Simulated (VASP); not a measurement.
Set up this calculation in VASP 6.6.1, as the native input.

- Task: single point
- Functional: PBE
- Potentials or basis: VASP PAW PBE potentials, release 64 (Sb, Pb_d)
- Cutoff: 500 eV
- k mesh: 6 × 6 × 6
- Occupations: gaussian, width 0.1 eV
- Spin: no spin polarisation
- Dipole correction: no
- Further INCAR settings: ALGO = Normal; EDIFF = 1e-06; NBANDS = 39

The structure of Sb3Pb lies in POSCAR:

```
Sb3Pb
1.0
    6.7700831594      0.0000000000      0.0000000000
   -3.3850415797      5.8630640018      0.0000000000
    0.0000000000      0.0000000000      5.8223962469
Sb Pb
6 2
Direct
    0.3229033515      0.1614516757      0.7500000000
    0.8385483243      0.1614516757      0.7500000000
    0.8385483243      0.6770966485      0.7500000000
    0.6770966485      0.8385483243      0.2500000000
    0.1614516757      0.8385483243      0.2500000000
    0.1614516757      0.3229033515      0.2500000000
    0.6666666667      0.3333333333      0.2500000000
    0.3333333333      0.6666666667      0.7500000000
```

These files were run (other wordings do the same):

INCAR

```
PREC = Accurate
ENCUT = 500
EDIFF = 1E-6
ISMEAR = 0
SIGMA = 0.1
LREAL = F
LASPH = T
NELM = 120
ALGO = Normal
ISIF = 2
LWAVE = F
LCHARG = T
GGA = PE
LELF = T
LVHAR = T
NBANDS = 39
GGA_COMPAT = F
```

KPOINTS

```
regular mesh
0
Gamma
  6 6 6
```

Potentials or basis: VASP PAW PBE potentials, release 64 (Sb, Pb_d).

Run with:

```sh
$ cat potpaw_PBE.64/Sb/POTCAR potpaw_PBE.64/Pb_d/POTCAR > POTCAR
$ mpirun -np 1 vasp_std > vasp.out
```

It gave:

```yaml
Pressure: -0.1 GPa
Band_gap_on_the_k_mesh: zero (bands 29 and 30 overlap by 2.12 eV)
```

Caveat: spin-orbit coupling is left out, which moves the levels of the heavy elements.

It took 2.9 min on 1 thread of Oxide Virtual Turin-like Processor, with other jobs on the host, peak memory 0.4 GiB.
